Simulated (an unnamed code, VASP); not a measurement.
Two plane-wave programs on ZnCd3O4

File INCAR:

```
SYSTEM = ZnCd3O4
PREC = Accurate
ENCUT = 600
EDIFF = 1E-6
ISMEAR = 0
SIGMA = 0.2
LREAL = .FALSE.
LASPH = .TRUE.
NELM = 80
ALGO = Normal
ISIF = 3
LWAVE = .FALSE.
LCHARG = .FALSE.
GGA = PE
IBRION = 2
NSW = 80
EDIFFG = -0.025
```

File KPOINTS:

```
Automatic mesh
0
G
  4 4 4
  0 0 0
```

The input POSCAR:

```
ZnCd3O4
1.0
    5.0120195539     -0.0282788208      0.0201701080
   -0.0282788208      5.0889411635      0.0758779555
    0.0201701080      0.0758779555      4.9997839495
Zn Cd O
1 3 4
Direct
   -0.0085715616     -0.0142978964      0.0016016374
    0.0488498451      0.4740672105      0.5079455410
    0.5124825978      0.0205975036      0.5257005843
    0.5294174386      0.5046885709     -0.0249326369
    0.7379141453      0.7651618556      0.2365430353
    0.7574180941      0.2430617881      0.7389898144
    0.2049819904      0.7618267286      0.7867860961
    0.2175074502      0.2448942391      0.2273659283
```

Input for the unnamed code:

```yaml
crystal:
  lattice:
    - [5.0120195539, -0.0282788208, 0.020170108]
    - [-0.0282788208, 5.0889411635, 0.0758779555]
    - [0.020170108, 0.0758779555, 4.9997839495]
  atoms:
    - { symbol: Zn, position: [-0.0085715616, -0.0142978964, 0.0016016374] }
    - { symbol: Cd, position: [0.0488498451, 0.4740672105, 0.507945541] }
    - { symbol: Cd, position: [0.5124825978, 0.0205975036, 0.5257005843] }
    - { symbol: Cd, position: [0.5294174386, 0.5046885709, -0.0249326369] }
    - { symbol: O, position: [0.7379141453, 0.7651618556, 0.2365430353] }
    - { symbol: O, position: [0.7574180941, 0.2430617881, 0.7389898144] }
    - { symbol: O, position: [0.2049819904, 0.7618267286, 0.7867860961] }
    - { symbol: O, position: [0.2175074502, 0.2448942391, 0.2273659283] }
basis:
  ecutwfc: 420
kpoints:
  mp_grid: { grid: [4, 4, 4] }
hamiltonian:
  xc: pbe
scf:
  occupations: { method: gaussian, width: 0.2 }
  lower_state_search: "off"
output:
  forces: true
  stress: true
  eigenvalues: true
relax:
  adjacent_minimum: "off"
  f_tol: 0.025
  max_steps: 60
  cell: { stress_tol: 0.25 }
```

Change from the starting cell: cell x1, atoms moved at random (sigma 0.1 Å) and cell strained at random (1.5 %), then relaxed without symmetry.

Alike in both runs: task relaxation of cell and atoms; functional PBE; k mesh 4 × 4 × 4; occupations gaussian, width 0.2 eV; no spin polarisation.

|  | VASP | unnamed code |
| --- | --- | --- |
| version | VASP 6.6.1 | unnamed code |
| potentials or method | VASP PAW PBE potentials, release 64 (Zn, Cd, O), cutoff 600 eV | scalar-relativistic, plane waves, PAW |
| valence electrons in the cell | 72 | 96 |

VASP gave:

```
gap on the k mesh at the Fermi level, each at its own relaxed structure (eV) : none
relaxed volume (Å³/atom)                                                     : 15.78
relaxed length of the cell vector where the two differ most (Å)              : 5.016
```

**Question.** What did the unnamed code give for the same quantities?

**Answer.** gap on the k mesh at the Fermi level, each at its own relaxed structure (eV): none; relaxed volume (Å³/atom): 15.62; relaxed length of the cell vector where the two differ most (Å): 4.984.

A gap of «none» marks a metal or a gap that the smearing closes. VASP's potentials hold 72 valence electrons a cell and the unnamed code's 96, so a difference there can come from the potentials and not from the codes.

Time and hardware:

- unnamed code: 26 s of wall time on 4 threads of an AMD EPYC 7R43 (Zen 3), started by `dft run input.yaml --threads 4 --pin off --max-ram 8192MiB --backend cpu --events-out ev --progress --plain --runs-dir out`.

Each time is that of a single run on a shared host, so it is rough. The unnamed code's time covers its whole relaxation, of 5 steps. The unnamed code was a development build. These times show the scale of the cost.
